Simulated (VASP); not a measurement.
# HgTe (F-43m) in VASP: notebook

HgTe is run at these levels: PBE; tasks: single point.

Everything below comes from runs of VASP 6.6.1. Logs are shortened: lines on timing, memory, paths and dates and some standing lists are left out, and cuts for length are marked.

## Step 1: The cell of the first run

The structure is cubic, space group F-43m (No. 216). Conventional cell: a = 6.584 Å, b = 6.584 Å, c = 6.584 Å, α = 90.00°, β = 90.00°, γ = 90.00°. Within 3.8 Å of Hg (site symmetry -43m) lie 4 Te at 2.85 Å. Within 3.8 Å of Te (site symmetry -43m) lie 4 Hg at 2.85 Å.

## Step 2: Single point, PBE (35.67 Å³/atom)

Contents of INCAR:

```
SYSTEM = HgTe
ALGO = Normal
EDIFF = 1E-6
ENCUT = 500
GGA = PE
GGA_COMPAT = .FALSE.
ISIF = 2
ISMEAR = 0
LASPH = .TRUE.
LCHARG = .TRUE.
LELF = .TRUE.
LREAL = .FALSE.
LVHAR = .TRUE.
LWAVE = .FALSE.
NBANDS = 16
NELM = 120
PREC = Accurate
SIGMA = 0.1
```

Contents of KPOINTS:

```
k-points
0
G
  12 12 12
  0 0 0
```

Contents of POSCAR:

```
HgTe
1.0
    0.0000000000      3.2917835434      3.2917835434
    3.2917835434      0.0000000000      3.2917835434
    3.2917835434      3.2917835434      0.0000000000
Hg Te
1 1
Direct
    0.0000000000      0.0000000000      0.0000000000
    0.2500000000      0.2500000000      0.2500000000
```

Potentials or basis: VASP PAW PBE potentials, release 64 (Hg, Te).

Started as:

```console
cat potpaw_PBE.64/Hg/POTCAR potpaw_PBE.64/Te/POTCAR > POTCAR
mpirun -np 1 vasp_std > vasp.out
```

OUTCAR:

```text
SYSTEM = HgTe
   EDIFF = 1E-6
   ENCUT = 500
   GGA = PE
   ISIF = 2
   ISMEAR = 0
   LASPH = .TRUE.
   LREAL = .FALSE.
   NELM = 120
   PREC = Accurate

 ion  position               nearest neighbor table
   1  0.000  0.000  0.000-   2 2.85   2 2.85   2 2.85   2 2.85
   2  0.250  0.250  0.250-   1 2.85   1 2.85   1 2.85   1 2.85

  LATTYP: Found a face centered cubic cell.
 ALAT       =     6.5835670868

  Lattice vectors:

 A1 = (   0.0000000000,   3.2917835434,   3.2917835434)
 A2 = (   3.2917835434,   0.0000000000,   3.2917835434)
 A3 = (   3.2917835434,   3.2917835434,   0.0000000000)

Analysis of symmetry for initial positions (statically):
=====================================================================
 Subroutine PRICEL returns:
 Original cell was already a primitive cell.

 Routine SETGRP: Setting up the symmetry group for a
 face centered cubic supercell.

 Subroutine GETGRP returns: Found 24 space group operations
 (whereof 24 operations were pure point group operations)
 out of a pool of 48 trial point group operations.

The static configuration has the point symmetry T_d .

Analysis of symmetry for dynamics (positions and initial velocities):
=====================================================================
 Subroutine PRICEL returns:
 Original cell was already a primitive cell.

 Routine SETGRP: Setting up the symmetry group for a
 face centered cubic supercell.

 Subroutine GETGRP returns: Found 24 space group operations
 (whereof 24 operations were pure point group operations)
 out of a pool of 48 trial point group operations.

The dynamic configuration has the point symmetry T_d .

 Subroutine INISYM returns: Found 24 space group operations
 (whereof 24 operations are pure point group operations),
 and found     1 'primitive' translations

----------------------------------------------------------------------------------------

                                     Primitive cell

  volume of cell :      71.3385

  direct lattice vectors                    reciprocal lattice vectors
     0.000000000  3.291783543  3.291783543    -0.151893341  0.151893341  0.151893341
     3.291783543  0.000000000  3.291783543     0.151893341 -0.151893341  0.151893341
     3.291783543  3.291783543  0.000000000     0.151893341  0.151893341 -0.151893341

  length of vectors
     4.655284931  4.655284931  4.655284931     0.263086984  0.263086984  0.263086984

  position of ions in fractional coordinates (direct lattice)
     0.000000000  0.000000000  0.000000000
     0.250000000  0.250000000  0.250000000

  ion indices of the primitive-cell ions
   primitive index   ion index
                 1           1
                 2           2

----------------------------------------------------------------------------------------

 KPOINTS: k-points

Automatic generation of k-mesh.
 Grid dimensions read from file:
 generate k-points for:   12   12   12

 Generating k-lattice:

  Cartesian coordinates                     Fractional coordinates (reciprocal lattice)
    -0.012657778  0.012657778  0.012657778     0.083333333  0.000000000  0.000000000
     0.012657778 -0.012657778  0.012657778     0.000000000  0.083333333  0.000000000
     0.012657778  0.012657778 -0.012657778     0.000000000  0.000000000  0.083333333

  Length of vectors
     0.021923915  0.021923915  0.021923915

  Shift w.r.t. Gamma in fractional coordinates (k-lattice)
     0.000000000  0.000000000  0.000000000

 Subroutine IBZKPT returns following result:
 ===========================================

 Found     72 irreducible k-points:

 Following reciprocal coordinates:
            Coordinates               Weight
  0.000000  0.000000  0.000000      1.000000
  0.083333  0.000000  0.000000      8.000000
  0.166667  0.000000  0.000000      8.000000
  0.250000  0.000000  0.000000      8.000000
  0.333333  0.000000  0.000000      8.000000
  0.416667  0.000000  0.000000      8.000000
[... 16 lines left out ...]
  0.500000  0.166667  0.000000     24.000000
 -0.416667  0.166667  0.000000     24.000000
 [... further k-points ...]
   k-points           NKPTS =     72   k-points in BZ     NKDIM =     72   number of bands    NBANDS=     16
   number of dos      NEDOS =    301   number of ions     NIONS =      2
   total plane-waves  NPLWV =  46656
   dimension x,y,z NGX =    36 NGY =   36 NGZ =   36
   dimension x,y,z NGXF=    72 NGYF=   72 NGZF=   72
   ions per type =               1   1
   NGX,Y,Z   is equivalent  to a cutoff of  12.86, 12.86, 12.86 a.u.
   NGXF,Y,Z  is equivalent  to a cutoff of  25.71, 25.71, 25.71 a.u.
 SYSTEM =  HgTe
   PREC   = accura    normal or accurate (medium, high low for compatibility)
   ISTART =      0    job   : 0-new  1-cont  2-samecut
   ICHARG =      2    charge: 1-file 2-atom 10-const
   ISPIN  =      1    spin polarized calculation?
   LNONCOLLINEAR =      F non collinear calculations
   LSORBIT =      F    spin-orbit coupling
   LASPH  =      T    aspherical Exc in radial PAW
   ENCUT  =  500.0 eV  36.75 Ry    6.06 a.u.   8.49  8.49  8.49*2*pi/ulx,y,z
   NELM   =    120;   NELMIN=  2; NELMDL= -5     # of ELM steps
   EDIFF  = 0.1E-05   stopping-criterion for ELM
   LREAL  =      F    real-space projection
   EDIFFG = 0.1E-04   stopping-criterion for IOM
   NSW    =      0    number of steps for IOM
   IBRION =     -1    ionic relax: 0-MD 1-quasi-New 2-CG
   NFREE  =      0    steps in history (QN), initial steepest desc. (CG)
   ISIF   =      2    stress and relaxation
   ISYM   =      2    0-nonsym 1-usesym 2-fastsym
   POTIM  = 0.5000    time-step for ionic-motion
   TEBEG  =    0.0;   TEEND  =   0.0 temperature during run
   PSTRESS=    0.0 pullay stress
   NELECT =      18.0000    total number of electrons
   NUPDOWN=      -1.0000    fix difference up-down
   EMIN   =  10.00;   EMAX   =-10.00  energy-range for DOS
   EFERMI =   0.00;   METHOD = LEGACY
   ISMEAR =     0;   SIGMA  =   0.10  broadening in eV -4-tet -1-fermi 0-gaus
   EFERMI_NEDOS =   21; number of points for ismear=-14 and -15
   IALGO  =     38    algorithm
   IMIX   =      4    mixing-type and parameters
     AMIX     =   0.40;   BMIX     =  1.00
     AMIX_MAG =   1.60;   BMIX_MAG =  1.00
  volume/ion in A,a.u.               =      35.67       240.71
  Fermi-wavevector in a.u.,A,eV,Ry     =   1.034485  1.954894 14.560413  1.070160
  Thomas-Fermi vector in A             =   2.168783
   LORBIT       =      0    0 simple, 1 ext, 2 COOP (PROOUT), +10 PAW based schemes
   GGA     = PE    functional components
   LHFCALC =     F    Hartree Fock is set to
   AEXX    =    0.0000 exact exchange contribution
   IVDW    =     0    specifies the selected vdW correction
   LEPSILON=     F    determine dielectric tensor
   LRPA    =     F    only Hartree local field effects (RPA)
 non-spin polarized calculation
 Gauss-broadening in eV      SIGMA  =   0.10
  energy-cutoff  :      500.00
  volume of cell :       71.34
 maximum number of plane-waves:      1837
 NGX is ok and might be reduce to    36

 number of electron      18.0000001 magnetization

 Free energy of the ion-electron system (eV)
  ---------------------------------------------------
  ext. energy  EPLUGINS =         0.00000000
  ---------------------------------------------------
  free energy    TOTEN  =        -3.64327478 eV

  energy without entropy =       -3.64311376  energy(sigma->0) =       -3.64319427

 E-fermi :   2.5993     XC(G=0):  -8.4943

 val. band max:        2.5309664428   @ k =   0.0000   0.0000   0.0000
 cond. band min:       2.9137540225   @ k =   0.0833   0.0000   0.0000
 fundamental gap:      0.3827875797
 Fermi energy:         2.5992572986

 k-point     1 :       0.0000    0.0000    0.0000
  band No.  band energies     occupation
      1      -9.0769      2.00000
      2      -4.5157      2.00000
      3      -4.5157      2.00000
      4      -4.5157      2.00000
      5      -4.0500      2.00000
      6      -4.0500      2.00000
[... 8 lines left out ...]
     15      12.0048      0.00000
     16      12.0048      0.00000

 k-point     2 :       0.0833    0.0000    0.0000
  band No.  band energies     occupation
      1      -9.0458      2.00000
      2      -4.5070      2.00000
      3      -4.5070      2.00000
      4      -4.5033      2.00000
      5      -4.0509      2.00000
      6      -4.0509      2.00000
[... 8 lines left out ...]
     15      11.5119      0.00000
     16      11.5119      0.00000

 k-point     3 :       0.1667    0.0000    0.0000
  band No.  band energies     occupation
      1      -8.9588      2.00000
      2      -4.4839      2.00000
      3      -4.4839      2.00000
      4      -4.4582      2.00000
      5      -4.0522      2.00000
      6      -4.0522      2.00000
[... 8 lines left out ...]
     15      11.1002      0.00000
     16      11.1002      0.00000

 k-point     4 :       0.2500    0.0000    0.0000
  band No.  band energies     occupation
      1      -8.8354      2.00000
      2      -4.4545      2.00000
      3      -4.4545      2.00000
      4      -4.3602      2.00000
      5      -4.0506      2.00000
      6      -4.0506      2.00000
[... 8 lines left out ...]
     15      11.0387      0.00000
     16      11.0387      0.00000
[... 324 lines left out ...]
 k-point    22 :       0.4167    0.1667    0.0000
  band No.  band energies     occupation
      1      -8.5999      2.00000
      2      -4.4037      2.00000
      3      -4.3664      2.00000
      4      -4.1647      2.00000
      5      -4.0229      2.00000
      6      -3.9772      2.00000
[... 8 lines left out ...]
     15      11.9198      0.00000
     16      12.5844      0.00000

 k-point    23 :       0.5000    0.1667    0.0000
  band No.  band energies     occupation
      1      -8.5300      2.00000
      2      -4.3897      2.00000
      3      -4.3596      2.00000
      4      -4.0910      2.00000
      5      -4.0272      2.00000
      6      -3.7988      2.00000
[... 8 lines left out ...]
     15      12.1174      0.00000
     16      12.6189      0.00000

 k-point    24 :      -0.4167    0.1667    0.0000
  band No.  band energies     occupation
      1      -8.5209      2.00000
      2      -4.3843      2.00000
      3      -4.3661      2.00000
      4      -4.0626      2.00000
      5      -4.0399      2.00000
      6      -3.7561      2.00000
[... 8 lines left out ...]
     15      11.8247      0.00000
     16      12.0756      0.00000

 [... further k-points ...]

------------------------ aborting loop because EDIFF is reached ----------------------------------------

  FORCE on cell =-STRESS in cart. coord.  units (eV):
  Direction    XX          YY          ZZ          XY          YZ          ZX
  --------------------------------------------------------------------------------------
  -------------------------------------------------------------------------------------
  Total        0.5245704      0.5245704      0.5245704      0.0000000      0.0000000     -0.0000000
  in kB       11.7812269     11.7812269     11.7812269      0.0000000      0.0000000     -0.0000000
  external PRESSURE =      11.7812269 kB  Pullay stress =       0.0000000 kB

 VOLUME and BASIS-vectors are now :
 -----------------------------------------------------------------------------
  energy-cutoff  :      500.00
  volume of cell :       71.34
      direct lattice vectors                 reciprocal lattice vectors
     0.000000000  3.291783543  3.291783543    -0.151893341  0.151893341  0.151893341
     3.291783543  0.000000000  3.291783543     0.151893341 -0.151893341  0.151893341
     3.291783543  3.291783543  0.000000000     0.151893341  0.151893341 -0.151893341

 POSITION                                       TOTAL-FORCE (eV/Angst)
 -----------------------------------------------------------------------------------
      0.00000      0.00000      0.00000         0.000000     -0.000000      0.000000
      1.64589      1.64589      1.64589        -0.000000      0.000000     -0.000000
 -----------------------------------------------------------------------------------
    total drift:                                0.000000      0.000000     -0.000000

  FREE ENERGIE OF THE ION-ELECTRON SYSTEM (eV)
  ---------------------------------------------------
  free  energy   TOTEN  =        -3.6432747762 eV

  energy  without entropy=       -3.6431137615  energy(sigma->0) =       -3.64319427
```

Wall time 44 s (1 thread of Intel Xeon 8481C, shared host); peak memory 0.26 GiB.

Results:

```yaml
Free_energy: -3.6433 eV
Pressure: 1.2 GPa
Band_gap_on_the_k_mesh: zero (filled and empty bands touch)
```

Caveat: semilocal functionals underestimate gaps, and a narrow one can read as zero; spin-orbit coupling is left out, which moves the levels of the heavy elements.

## Step 3: Single point, PBE (37.88 Å³/atom)

This run uses another cell than the first one, of 37.88 Å³/atom.

Contents of INCAR:

```
PREC = Accurate ; ENCUT = 500
EDIFF = 1E-6 ; ISMEAR = 0
SIGMA = 0.1 ; LREAL = False
LASPH = True ; NELM = 120
ALGO = Normal ; ISIF = 2
LWAVE = False ; LCHARG = True
GGA = PE ; LELF = True
LVHAR = True ; NBANDS = 16
GGA_COMPAT = False
```

Contents of KPOINTS:

```
regular mesh
0
Gamma
  12 12 12
```

Contents of POSCAR:

```
HgTe
1.0
    0.0000000000      3.3583021427      3.3583021427
    3.3583021427      0.0000000000      3.3583021427
    3.3583021427      3.3583021427      0.0000000000
Hg Te
1 1
Direct
    0.0000000000      0.0000000000      0.0000000000
    0.2500000000      0.2500000000      0.2500000000
```

Potentials or basis: VASP PAW PBE potentials, release 64 (Hg, Te).

Started as:

```console
cat potpaw_PBE.64/Hg/POTCAR potpaw_PBE.64/Te/POTCAR > POTCAR
mpirun -np 1 vasp_std > vasp.out
```

OUTCAR:

```text
PREC = Accurate
   ENCUT = 500
   EDIFF = 1E-6
   ISMEAR = 0
   LREAL = False
   LASPH = True
   NELM = 120
   ISIF = 2
   GGA = PE

 ion  position               nearest neighbor table
   1  0.000  0.000  0.000-   2 2.91   2 2.91   2 2.91   2 2.91
   2  0.250  0.250  0.250-   1 2.91   1 2.91   1 2.91   1 2.91

  LATTYP: Found a face centered cubic cell.
 ALAT       =     6.7166042854

  Lattice vectors:

 A1 = (   0.0000000000,   3.3583021427,   3.3583021427)
 A2 = (   3.3583021427,   0.0000000000,   3.3583021427)
 A3 = (   3.3583021427,   3.3583021427,   0.0000000000)

Analysis of symmetry for initial positions (statically):
=====================================================================
 Subroutine PRICEL returns:
 Original cell was already a primitive cell.

 Routine SETGRP: Setting up the symmetry group for a
 face centered cubic supercell.

 Subroutine GETGRP returns: Found 24 space group operations
 (whereof 24 operations were pure point group operations)
 out of a pool of 48 trial point group operations.

The static configuration has the point symmetry T_d .

Analysis of symmetry for dynamics (positions and initial velocities):
=====================================================================
 Subroutine PRICEL returns:
 Original cell was already a primitive cell.

 Routine SETGRP: Setting up the symmetry group for a
 face centered cubic supercell.

 Subroutine GETGRP returns: Found 24 space group operations
 (whereof 24 operations were pure point group operations)
 out of a pool of 48 trial point group operations.

The dynamic configuration has the point symmetry T_d .

 Subroutine INISYM returns: Found 24 space group operations
 (whereof 24 operations are pure point group operations),
 and found     1 'primitive' translations

----------------------------------------------------------------------------------------

                                     Primitive cell
[... 109 lines left out ...]
   IMIX   =      4    mixing-type and parameters
     AMIX     =   0.40;   BMIX     =  1.00
     AMIX_MAG =   1.60;   BMIX_MAG =  1.00
  volume/ion in A,a.u.               =      37.88       255.60
  Fermi-wavevector in a.u.,A,eV,Ry     =   1.013995  1.916173 13.989324  1.028186
  Thomas-Fermi vector in A             =   2.147197
   LORBIT       =      0    0 simple, 1 ext, 2 COOP (PROOUT), +10 PAW based schemes
   GGA     = PE    functional components
   LHFCALC =     F    Hartree Fock is set to
   AEXX    =    0.0000 exact exchange contribution
   IVDW    =     0    specifies the selected vdW correction
   LEPSILON=     F    determine dielectric tensor
   LRPA    =     F    only Hartree local field effects (RPA)
 non-spin polarized calculation
 Gauss-broadening in eV      SIGMA  =   0.10
  energy-cutoff  :      500.00
  volume of cell :       75.75
 maximum number of plane-waves:      1948
   NGX = 17   NGY = 17   NGZ = 17

 number of electron      17.9999999 magnetization

 Free energy of the ion-electron system (eV)
  ---------------------------------------------------
  ext. energy  EPLUGINS =         0.00000000
  ---------------------------------------------------
  free energy    TOTEN  =        -3.64624245 eV

  energy without entropy =       -3.64607458  energy(sigma->0) =       -3.64615852

 E-fermi :   2.0321     XC(G=0):  -8.2274

 val. band max:        1.9572830890   @ k =   0.0000   0.0000   0.0000
 cond. band min:       2.2834304835   @ k =   0.0833   0.0000   0.0000
 fundamental gap:      0.3261473945
 Fermi energy:         2.0320568269

 k-point     1 :       0.0000    0.0000    0.0000
  band No.  band energies     occupation
      1      -9.2789      2.00000
      2      -4.7923      2.00000
      3      -4.7923      2.00000
      4      -4.7923      2.00000
      5      -4.3910      2.00000
      6      -4.3910      2.00000
[... 433 lines left out ...]
      3      -4.6630      2.00000
      4      -4.3999      2.00000
      5      -4.3820      2.00000
      6      -4.1312      2.00000
[... 8 lines left out ...]
     15      11.1849      0.00000
     16      11.4369      0.00000

 [... further k-points ...]

------------------------ aborting loop because EDIFF is reached ----------------------------------------

  FORCE on cell =-STRESS in cart. coord.  units (eV):
  Direction    XX          YY          ZZ          XY          YZ          ZX
  --------------------------------------------------------------------------------------
  -------------------------------------------------------------------------------------
  Total       -0.4236333     -0.4236333     -0.4236333      0.0000000      0.0000000     -0.0000000
  in kB       -8.9600687     -8.9600687     -8.9600687      0.0000000      0.0000000     -0.0000000
  external PRESSURE =      -8.9600687 kB  Pullay stress =       0.0000000 kB

 VOLUME and BASIS-vectors are now :
 -----------------------------------------------------------------------------
  energy-cutoff  :      500.00
  volume of cell :       75.75
      direct lattice vectors                 reciprocal lattice vectors
     0.000000000  3.358302143  3.358302143    -0.148884757  0.148884757  0.148884757
     3.358302143  0.000000000  3.358302143     0.148884757 -0.148884757  0.148884757
     3.358302143  3.358302143  0.000000000     0.148884757  0.148884757 -0.148884757

 POSITION                                       TOTAL-FORCE (eV/Angst)
 -----------------------------------------------------------------------------------
      0.00000      0.00000      0.00000         0.000000      0.000000      0.000000
      1.67915      1.67915      1.67915        -0.000000     -0.000000     -0.000000
 -----------------------------------------------------------------------------------
    total drift:                               -0.000000     -0.000000      0.000000

  FREE ENERGIE OF THE ION-ELECTRON SYSTEM (eV)
  ---------------------------------------------------
  free  energy   TOTEN  =        -3.6462424525 eV

  energy  without entropy=       -3.6460745843  energy(sigma->0) =       -3.64615852
```

Wall time 69 s (1 thread of Intel Xeon 8481C, shared host); peak memory 0.26 GiB.

What came out:

```yaml
Free_energy: -3.6462 eV
Pressure: -0.9 GPa
Band_gap_on_the_k_mesh: zero (filled and empty bands touch)
```

Caveat: semilocal functionals underestimate gaps, and a narrow one can read as zero; spin-orbit coupling is left out, which moves the levels of the heavy elements.

The gap in the log of VASP goes by the Fermi energy; the results here count the filled bands.